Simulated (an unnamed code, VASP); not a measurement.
# I in VASP and in the unnamed code

```
I
1.0
    -2.54943    2.54943    1.34074
     2.54943   -2.54943    1.34074
     2.54943    2.54943   -1.34074
I
2
Direct
  0.62500 0.87500 0.75000
  0.37500 0.12500 0.25000
```

Change from the starting cell: volume scaled by 0.4, crystal datasets.

Alike in both runs: task single point; functional PBE; k mesh 12 × 12 × 12; occupations fermi-dirac, width 0.1 eV; no spin polarisation.

|  | VASP | unnamed code |
| --- | --- | --- |
| version | VASP 6.6.1 | unnamed code |
| potentials or method | VASP PAW PBE potentials, release 64 (I), cutoff 520 eV | all-electron PAW with datasets made for the crystal, scalar-relativistic |

```tsv
	VASP	unnamed code	unnamed code less VASP
pressure (GPa)	125.4	125.4	+0.05
```

Both programs put the cell under a high pressure, so it lies far from rest at this level. The unnamed code ran all-electron here, and VASP with PAW potentials.

Neither program's run includes spin-orbit coupling. Noted on VASP's run: the cell as given lies far from equilibrium.

Cost of the runs:

|  | VASP | unnamed code |
| --- | --- | --- |
| wall time | not given | 17 s |
| run on | 1 core | 1 thread |
| processor | Intel Xeon Platinum 8259CL (Skylake/Cascade Lake) | Arm Neoverse V1 |
| launch command | `mpirun -np 1 vasp_std > vasp.out` | `dft run input.yaml --threads 1 --pin off --max-ram 2048MiB --backend cpu --events-out ev --progress --plain --runs-dir out` |

Each time is that of a single run on a shared host, so it is rough. A run may also have computed things that aren't shown. The unnamed code was a development build. These times show the scale of the cost.
